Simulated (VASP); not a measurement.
A run of VASP 6.6.1 is set up as follows.

INCAR

```
SYSTEM = Co
PREC = Accurate
ENCUT = 520
EDIFF = 1E-6
ISMEAR = 0
SIGMA = 0.1
LREAL = .False.
LASPH = .True.
NELM = 150
ALGO = Normal
ISIF = 2
LWAVE = .False.
LCHARG = .False.
ISPIN = 2
MAGMOM = 3 3
LORBIT = 11
LMAXMIX = 4
GGA = PS
NBANDS = 20
```

The input KPOINTS:

```
regular mesh
0
Gamma
  12 12 4
  0 0 0
```

File POSCAR:

```
Co
1.0
    2.4432292639      0.0000000000      0.0000000000
   -1.2216146320      2.1158986098      0.0000000000
    0.0000000000      0.0000000000      3.9901792929
Co
2
Direct
    0.3333333333      0.6666666667      0.2500000000
    0.6666666667      0.3333333333      0.7500000000
```

Potentials or basis: VASP PAW PBE potentials, release 64 (Co).

Command:

```bash
$ cat potpaw_PBE.64/Co/POTCAR > POTCAR
$ mpirun -np 1 vasp_std > vasp.out
```

(1) Predict the site moments.

(2) Estimate the pressure.

(3) Predict the net moment.

## Answers

(1) Co +1.56 μB.

(2) 0.3 GPa.

(3) 3.12 μB per cell.

Caveat: the k points lie up to 0.39 Å⁻¹ apart; the PAW data sets were made with another functional, which shifts forces and pressure a little.

Timing: the PBEsol single point behind this (2 atoms in its input) took 21 s on one MPI rank of Intel Xeon 6975P-C (Granite Rapids). The host was shared, so the time is rough.
